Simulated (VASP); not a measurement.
# HW4C4 in VASP: single point with PBE+D3(BJ)

Aim: the single point of HW4C4 with PBE+D3(BJ).

Everything below comes from runs of VASP 6.6.1. Logs are shortened: lines on timing, memory, paths and dates and some standing lists are left out, and cuts for length are marked.

### Step 1. The cell of the first run

The cell holds a slab with vacuum, 18 atoms: a = 5.796 Å, b = 5.670 Å, c = 15.183 Å, α = 90.00°, β = 90.00°, γ = 90.00°.

### Step 2. Single point, PBE+D3(BJ)

Input file INCAR:

```
SYSTEM = HW4C4
ALGO = Normal
EDIFF = 1E-6
ENCUT = 520
GGA = PE
GGA_COMPAT = .False.
ISIF = 2
ISMEAR = 0
IVDW = 12
LASPH = .True.
LCHARG = .False.
LREAL = .False.
LWAVE = .False.
NBANDS = 88
NELM = 120
NELMDL = -8
PREC = Accurate
SIGMA = 0.05
```

Input file KPOINTS:

```
k-points
0
Gamma
  1 1 1
  0 0 0
```

Input file POSCAR:

```
HW4C4
1.0
    5.7964600000      0.0000000000      0.0000000000
    0.0000000000      5.6696800000      0.0000000000
    0.0000000000      0.0000000000     15.1832350000
W C H
8 8 2
Direct
    0.0000000000      0.0000000000      0.0658621170
    0.2501376702     -0.0073233410      0.2388881553
    0.0000000000      0.5000000000      0.0658621170
    0.2501324947      0.5065448138      0.2387196141
    0.5000000000      0.0000000000      0.0658621170
    0.7497817634     -0.0014614581      0.2260434618
    0.5000000000      0.5000000000      0.0658621170
    0.7498038458      0.5013588068      0.2260518921
   -0.0028005024      0.2500515020      0.1646240080
    0.4986836793      0.2498784764      0.2697083988
   -0.0023719650      0.7500239872      0.1662915051
    0.2495379939      0.7496791706      0.3280126403
    0.5026555863      0.2500807806      0.1647253039
    1.0015157527      0.2498682465      0.2694778155
    0.5019705130      0.7500253983      0.1662257088
    0.7497194840      0.7499691341      0.3313604117
   -0.0915018822      0.7500929506      0.3710123699
   -0.4084196216      0.7500922451      0.3712856977
```

Potentials or basis: VASP PAW PBE potentials, release 64 (W_sv, C, H).

The run is started by

```console
> cat potpaw_PBE.64/W_sv/POTCAR potpaw_PBE.64/C/POTCAR potpaw_PBE.64/H/POTCAR > POTCAR
> mpirun -np 1 vasp_gam > vasp.out
```

OUTCAR:

```text
SYSTEM = HW4C4
   EDIFF = 1E-6
   ENCUT = 520
   GGA = PE
   ISIF = 2
   ISMEAR = 0
   IVDW = 12
   LASPH = .True.
   LREAL = .False.
   NELM = 120
   NELMDL = -8
   PREC = Accurate
 IVDW          = 12

 ion  position               nearest neighbor table
   1  0.000  0.000  0.066-   9 2.06  11 2.08   6 2.83   3 2.83   3 2.83   5 2.90   5 2.90   2 3.00

   2  0.250  0.993  0.239-  12 1.93  14 2.10  10 2.10  15 2.29  11 2.29  13 2.35   9 2.36   4 2.76
                             6 2.90   6 2.91   4 2.91   5 3.00   1 3.00
   3  0.000  0.500  0.066-   9 2.06  11 2.08   8 2.83   1 2.83   1 2.83   7 2.90   7 2.90   4 3.00

   4  0.250  0.507  0.239-  12 1.93  14 2.10  10 2.10  15 2.29  11 2.29  13 2.35   9 2.35   2 2.76
                             8 2.90   8 2.91   2 2.91   7 3.00   3 3.00
   5  0.500  0.000  0.066-  13 2.06  15 2.08   6 2.83   7 2.83   7 2.83   1 2.90   1 2.90   2 3.00

   6  0.750  0.999  0.226-  16 2.13  10 2.14  14 2.14  11 2.21  15 2.21  13 2.23   9 2.23   8 2.82
                             5 2.83   1 2.83   8 2.85   2 2.90   2 2.91
   7  0.500  0.500  0.066-  13 2.06  15 2.08   8 2.83   5 2.83   5 2.83   3 2.90   3 2.90   4 3.00

   8  0.750  0.501  0.226-  16 2.13  10 2.14  14 2.14  11 2.21  15 2.21  13 2.22   9 2.23   6 2.82
                             7 2.83   3 2.83   6 2.85   4 2.90   4 2.91
   9  0.997  0.250  0.165-  14 1.59   3 2.06   1 2.06   8 2.23   6 2.23   4 2.35   2 2.36
  10  0.499  0.250  0.270-  13 1.59   4 2.10   2 2.10   6 2.14   8 2.14
  11  0.998  0.750  0.166-   1 2.08   3 2.08   6 2.21   8 2.21   2 2.29   4 2.29
  12  0.250  0.750  0.328-   2 1.93   4 1.93
  13  0.503  0.250  0.165-  10 1.59   7 2.06   5 2.06   8 2.22   6 2.23   4 2.35   2 2.35
  14  0.002  0.250  0.269-   9 1.59   4 2.10   2 2.10   6 2.14   8 2.14
  15  0.502  0.750  0.166-   5 2.08   7 2.08   6 2.21   8 2.21   2 2.29   4 2.29
  16  0.750  0.750  0.331-  18 1.10  17 1.10   6 2.13   8 2.13
  17  0.908  0.750  0.371-  16 1.10
  18  0.592  0.750  0.371-  16 1.10

  LATTYP: Found a simple orthorhombic cell.
 ALAT       =     5.6696800000
 B/A-ratio  =     1.0223610504
 C/A-ratio  =     2.6779703616

  Lattice vectors:

 A1 = (   0.0000000000,  -5.6696800000,   0.0000000000)
 A2 = (   5.7964600000,   0.0000000000,   0.0000000000)
 A3 = (   0.0000000000,   0.0000000000,  15.1832350000)

Analysis of symmetry for initial positions (statically):
=====================================================================
 Subroutine PRICEL returns:
 Original cell was already a primitive cell.

 Routine SETGRP: Setting up the symmetry group for a
 simple orthorhombic supercell.

 Subroutine GETGRP returns: Found  1 space group operations
 (whereof  1 operations were pure point group operations)
 out of a pool of  8 trial point group operations.

The static configuration has the point symmetry C_1 .

Analysis of symmetry for dynamics (positions and initial velocities):
=====================================================================
 Subroutine PRICEL returns:
 Original cell was already a primitive cell.

 Routine SETGRP: Setting up the symmetry group for a
 simple orthorhombic supercell.

 Subroutine GETGRP returns: Found  1 space group operations
 (whereof  1 operations were pure point group operations)
 out of a pool of  8 trial point group operations.

The dynamic configuration has the point symmetry C_1 .

 Subroutine INISYM returns: Found  1 space group operations
 (whereof  1 operations are pure point group operations),
 and found     1 'primitive' translations

----------------------------------------------------------------------------------------

                                     Primitive cell

  volume of cell :     498.9829

  direct lattice vectors                    reciprocal lattice vectors
     5.796460000  0.000000000  0.000000000     0.172519089  0.000000000  0.000000000
     0.000000000  5.669680000  0.000000000     0.000000000  0.176376797  0.000000000
     0.000000000  0.000000000 15.183235000     0.000000000  0.000000000  0.065862117

  length of vectors
     5.796460000  5.669680000 15.183235000     0.172519089  0.176376797  0.065862117

  position of ions in fractional coordinates (direct lattice)
     0.000000000  0.000000000  0.065862117
     0.250137670  0.992676659  0.238888155
     0.000000000  0.500000000  0.065862117
     0.250132495  0.506544814  0.238719614
     0.500000000  0.000000000  0.065862117
     0.749781763  0.998538542  0.226043462
[... 10 lines left out ...]
     0.908498118  0.750092951  0.371012370
     0.591580378  0.750092245  0.371285698

  ion indices of the primitive-cell ions
   primitive index   ion index
                 1           1
                 2           2
                 3           3
                 4           4
                 5           5
                 6           6
[... 10 lines left out ...]
                17          17
                18          18

----------------------------------------------------------------------------------------

 KPOINTS: k-points

Automatic generation of k-mesh.
 Grid dimensions read from file:
 generate k-points for:    1    1    1

 Generating k-lattice:

  Cartesian coordinates                     Fractional coordinates (reciprocal lattice)
     0.172519089  0.000000000  0.000000000     1.000000000  0.000000000  0.000000000
     0.000000000  0.176376797  0.000000000     0.000000000  1.000000000  0.000000000
     0.000000000  0.000000000  0.065862117     0.000000000  0.000000000  1.000000000

  Length of vectors
     0.172519089  0.176376797  0.065862117

  Shift w.r.t. Gamma in fractional coordinates (k-lattice)
     0.000000000  0.000000000  0.000000000

 Subroutine IBZKPT returns following result:
 ===========================================

 Found      1 irreducible k-points:

 Following reciprocal coordinates:
            Coordinates               Weight
  0.000000  0.000000  0.000000      1.000000
   k-points           NKPTS =      1   k-points in BZ     NKDIM =      1   number of bands    NBANDS=     88
   number of dos      NEDOS =    301   number of ions     NIONS =     18
   total plane-waves  NPLWV = 241920
   dimension x,y,z NGX =    48 NGY =   42 NGZ =  120
   dimension x,y,z NGXF=    96 NGYF=   84 NGZF=  240
   ions per type =               8   8   2
   NGX,Y,Z   is equivalent  to a cutoff of  13.77, 12.32, 13.14 a.u.
   NGXF,Y,Z  is equivalent  to a cutoff of  27.53, 24.63, 26.28 a.u.
 SYSTEM =  HW4C4
   PREC   = accura    normal or accurate (medium, high low for compatibility)
   ISTART =      0    job   : 0-new  1-cont  2-samecut
   ICHARG =      2    charge: 1-file 2-atom 10-const
   ISPIN  =      1    spin polarized calculation?
   LNONCOLLINEAR =      F non collinear calculations
   LSORBIT =      F    spin-orbit coupling
   LASPH  =      T    aspherical Exc in radial PAW
   ENCUT  =  520.0 eV  38.22 Ry    6.18 a.u.  10.78 10.54 28.23*2*pi/ulx,y,z
   NELM   =    120;   NELMIN=  2; NELMDL= -8     # of ELM steps
   EDIFF  = 0.1E-05   stopping-criterion for ELM
   LREAL  =      F    real-space projection
   EDIFFG = 0.1E-04   stopping-criterion for IOM
   NSW    =      0    number of steps for IOM
   IBRION =     -1    ionic relax: 0-MD 1-quasi-New 2-CG
   NFREE  =      0    steps in history (QN), initial steepest desc. (CG)
   ISIF   =      2    stress and relaxation
   ISYM   =      2    0-nonsym 1-usesym 2-fastsym
   POTIM  = 0.5000    time-step for ionic-motion
   TEBEG  =    0.0;   TEEND  =   0.0 temperature during run
   PSTRESS=    0.0 pullay stress
   NELECT =     146.0000    total number of electrons
   NUPDOWN=      -1.0000    fix difference up-down
   EMIN   =  10.00;   EMAX   =-10.00  energy-range for DOS
   EFERMI =   0.00;   METHOD = LEGACY
   ISMEAR =     0;   SIGMA  =   0.05  broadening in eV -4-tet -1-fermi 0-gaus
   EFERMI_NEDOS =   21; number of points for ismear=-14 and -15
   IALGO  =     38    algorithm
   IMIX   =      4    mixing-type and parameters
     AMIX     =   0.40;   BMIX     =  1.00
     AMIX_MAG =   1.60;   BMIX_MAG =  1.00
  volume/ion in A,a.u.               =      27.72       187.07
  Fermi-wavevector in a.u.,A,eV,Ry     =   1.086836  2.053822 16.071362  1.181212
  Thomas-Fermi vector in A             =   2.222981
   LORBIT       =      0    0 simple, 1 ext, 2 COOP (PROOUT), +10 PAW based schemes
   GGA     = PE    functional components
   LHFCALC =     F    Hartree Fock is set to
   AEXX    =    0.0000 exact exchange contribution
   IVDW    =    12    specifies the selected vdW correction
   LEPSILON=     F    determine dielectric tensor
   LRPA    =     F    only Hartree local field effects (RPA)
 non-spin polarized calculation
 Gauss-broadening in eV      SIGMA  =   0.05
  energy-cutoff  :      520.00
  volume of cell :      498.98
 maximum number of plane-waves:      6711
 NGX is ok and might be reduce to    42

 number of electron     145.9999999 magnetization

 Free energy of the ion-electron system (eV)
  ---------------------------------------------------
  ext. energy  EPLUGINS =         0.00000000
  ---------------------------------------------------
  free energy    TOTEN  =      -166.12529446 eV

  energy without entropy =     -166.12529159  energy(sigma->0) =     -166.12529302

 E-fermi :   0.4098     XC(G=0):  -6.1176

 val. band max:        0.2525060302   @ k =   0.0000   0.0000   0.0000
 cond. band min:       0.5670399231   @ k =   0.0000   0.0000   0.0000
 fundamental gap:      0.3145338929
 Fermi energy:         0.4098043049

 k-point     1 :       0.0000    0.0000    0.0000
  band No.  band energies     occupation
      1     -74.7964      2.00000
      2     -74.7548      2.00000
      3     -74.7133      2.00000
      4     -74.6681      2.00000
      5     -74.0531      2.00000
      6     -74.0254      2.00000
[... 77 lines left out ...]
     84       2.9380      0.00000
     85       2.9514      0.00000
 [bands above 85 left out]

------------------------ aborting loop because EDIFF is reached ----------------------------------------

 Edisp (eV)   -4.37939

 E8    (eV) :    -2.0514

  FORCE on cell =-STRESS in cart. coord.  units (eV):
  Direction    XX          YY          ZZ          XY          YZ          ZX
  --------------------------------------------------------------------------------------
  -------------------------------------------------------------------------------------
  Total       9.27216   -23.90815     0.67614     0.00033     0.02366    -0.10206
  in kB      29.77186   -76.76634     2.17101     0.00105     0.07595    -0.32771
  external pressure =      -14.94 kB  Pullay stress =        0.00 kB

 VOLUME and BASIS-vectors are now :
 -----------------------------------------------------------------------------
  energy-cutoff  :      520.00
  volume of cell :      498.98
      direct lattice vectors                 reciprocal lattice vectors
     5.796460000  0.000000000  0.000000000     0.172519089  0.000000000  0.000000000
     0.000000000  5.669680000  0.000000000     0.000000000  0.176376797  0.000000000
     0.000000000  0.000000000 15.183235000     0.000000000  0.000000000  0.065862117

 POSITION                                       TOTAL-FORCE (eV/Angst)
 -----------------------------------------------------------------------------------
      0.00000      0.00000      1.00000         0.237117     -0.767017     -0.102232
      1.44991      5.62816      3.62710        -0.008985     -0.257637      0.406490
      0.00000      2.83484      1.00000         0.237780      0.763919     -0.103924
      1.44988      2.87195      3.62454        -0.007828      0.262395      0.395491
      2.89823      0.00000      1.00000        -0.233365     -0.757412     -0.109592
      4.34608      5.66139      3.43207         0.029303     -0.242204     -1.062210
[... 10 lines left out ...]
      5.26607      4.25279      5.63317        -0.083411     -0.002513      0.111141
      3.42907      4.25278      5.63732         0.065600     -0.002753      0.117569
 -----------------------------------------------------------------------------------
    total drift:                                0.000016      0.000015      0.000271

  FREE ENERGIE OF THE ION-ELECTRON SYSTEM (eV)
  ---------------------------------------------------
  free  energy   TOTEN  =      -170.5046805346 eV

  energy  without entropy=     -170.5046776702  energy(sigma->0) =     -170.50467910
```

Wall time 3.4 min (1 thread of Intel Xeon (Emerald Rapids), shared host); peak memory 0.52 GiB.

Results:

- Free energy: -170.5047 eV
- Largest force: 1.148 eV/Å
- Dispersion energy per atom: -0.243 eV

Forces in eV/Å, atoms in the order of the input:
```
W    0.237 -0.767 -0.102
W   -0.009 -0.258  0.406
W    0.238  0.764 -0.104
W   -0.008  0.262  0.395
W   -0.233 -0.757 -0.110
W    0.029 -0.242 -1.062
W   -0.234  0.756 -0.112
W    0.029  0.238 -1.042
C    0.241 -0.007  1.123
C    0.684  0.012  0.427
C   -0.562  0.002 -0.659
C    0.004 -0.001 -0.865
C   -0.228 -0.009  1.103
C   -0.756  0.011  0.408
C    0.573  0.002 -0.642
C    0.013 -0.001  0.607
H   -0.083 -0.003  0.111
H    0.066 -0.003  0.118
```

Caveat: the k points lie up to 1.11 Å⁻¹ apart, too coarse for converged energies, forces and pressures; there is no dipole correction, which matters where the two faces differ; spin-orbit coupling is left out, which moves the levels of the heavy elements.
